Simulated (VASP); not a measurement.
Set up this calculation in VASP 6.6.1, as the native input.

| Property | Result |
| --- | --- |
| Task | relaxation of cell and atoms |
| Functional | PBE |
| Potentials or basis | VASP PAW PBE potentials, release 64 (Ag, Cl) |
| Cutoff | 500 eV |
| k mesh | 4 × 4 × 4 |
| Occupations | gaussian, width 0.1 eV |
| Spin | no spin polarisation |
| Dipole correction | no |
| Further INCAR settings | ALGO = Normal; EDIFF = 1e-07; IBRION = 2; EDIFFG = -0.04; NSW = 90; ISIF = 3 |

The structure of Ag4Cl lies in POSCAR:

```
Ag4Cl
1.0
   -2.9991219900      2.9991219900      2.9991219900
    2.9991219900     -2.9991219900      2.9991219900
    2.9991219900      2.9991219900     -2.9991219900
Ag Cl
4 1
Direct
    0.0000000000      0.0000000000      0.5000000000
    0.0000000000      0.5000000000      0.0000000000
    0.5000000000      0.0000000000      0.0000000000
    0.5000000000      0.5000000000      0.5000000000
    0.0000000000      0.0000000000      0.0000000000
```

The cell was generated, and may not be a known phase.

The input as run:

INCAR

```
  PREC = Accurate
  ENCUT = 500
  EDIFF = 1E-7
  ISMEAR = 0
  SIGMA = 0.1
  LREAL = F
  LASPH = T
  NELM = 120
  ALGO = Normal
  ISIF = 3
  LWAVE = F
  LCHARG = F
  GGA = PE
  IBRION = 2
  NSW = 90
  EDIFFG = -0.04
  GGA_COMPAT = F
  NELMIN = 4
```

KPOINTS

```
Automatic mesh
0
Gamma
  4 4 4
```

Potentials or basis: VASP PAW PBE potentials, release 64 (Ag, Cl).

The run is started by

```sh
$ cat potpaw_PBE.64/Ag/POTCAR potpaw_PBE.64/Cl/POTCAR > POTCAR
$ mpirun -np 1 vasp_std > vasp.out
```

Results of the run:

The relaxed volume is 23.64 Å³/atom. The relaxed cell is a = 5.355 Å, b = 5.355 Å, c = 5.355 Å, α = 109.47°, β = 109.47°, γ = 109.47° and the space group after relaxing (to 0.1 Å) is Im-3m (No. 229). The energy gained by relaxing is 24.6 meV/atom. The ionic steps are 3, the pressure after relaxing is 0.0 GPa and the band gap on the k mesh is zero (an odd number of electrons rules out a gap without spin polarisation).

Caveat: the k points lie up to 0.36 Å⁻¹ apart in the final cell, too coarse for converged energies and pressures of a metal.

It took 2.4 min on 1 thread of Intel Xeon 8481C, with other jobs on the host, peak memory 0.24 GiB.
